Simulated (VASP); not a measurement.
## Fe: electric field gradients with r2SCAN

Fe:

```xyz
2
Lattice="0.0000 2.4362 2.4362 2.4362 0.0000 2.4362 2.4362 2.4362 0.0000" Properties=species:S:1:pos:R:3 pbc="T T T"
Fe    0.0000    0.0000    0.0000
Fe    1.2181    1.2181    1.2181
```

| Item | Value |
| --- | --- |
| Program | VASP 6.6.1 |
| Task | electric field gradients |
| Functional | r2SCAN |
| Potentials or basis | VASP PAW PBE potentials, release 64 (Fe) |
| Cutoff | 580 eV |
| k mesh | 13 × 13 × 13 |
| Occupations | fermi-dirac, width 0.03 eV |
| Spin | collinear spin, ferromagnetic start |
| Starting moments | [3.0, 3.0] μB |
| Dipole correction | no |
| Further INCAR settings | ALGO = Normal; EDIFF = 1e-08; NBANDS = 19 |

```
Pressure                                              : -7.1 GPa
Band gap on the k mesh                                : zero (filled and empty bands overlap)
Net moment                                            : 0.00 μB per cell
Valence electrons inside the program's atomic spheres : Fe 7.51
```

Levels at points of the mesh, in eV from the Fermi level:
Spin up:
```csv
k point,band 6,band 7,band 8,band 9,band 10,band 11
"(0.00, 0.00, 0.00)",-2.61,-0.37,-0.37,-0.37,1.28,1.28
```
Spin down:
| k point | band 4 | band 5 | band 6 | band 7 | band 8 | band 9 | band 10 | band 11 | band 12 | band 13 |
| --- | --- | --- | --- | --- | --- | --- | --- | --- | --- | --- |
| (0.00, 0.00, 0.00) | -2.61 | -2.61 | -2.61 | -0.37 | -0.37 | -0.37 | 1.28 | 1.28 | 14.83 | 14.83 |

It took 4.2 min on 1 thread of Intel(R) Xeon(R) 6975P-C (Granite Rapids), on a shared host, peak memory 0.23 GiB.

Caveat: the starting moments collapsed, and a magnetic state may lie lower; without QUAD_EFG the Cq values of the log hold for a quadrupole moment of 1 mb, not for the nuclei; the PAW data sets were made with another functional, which shifts forces and pressure a little.
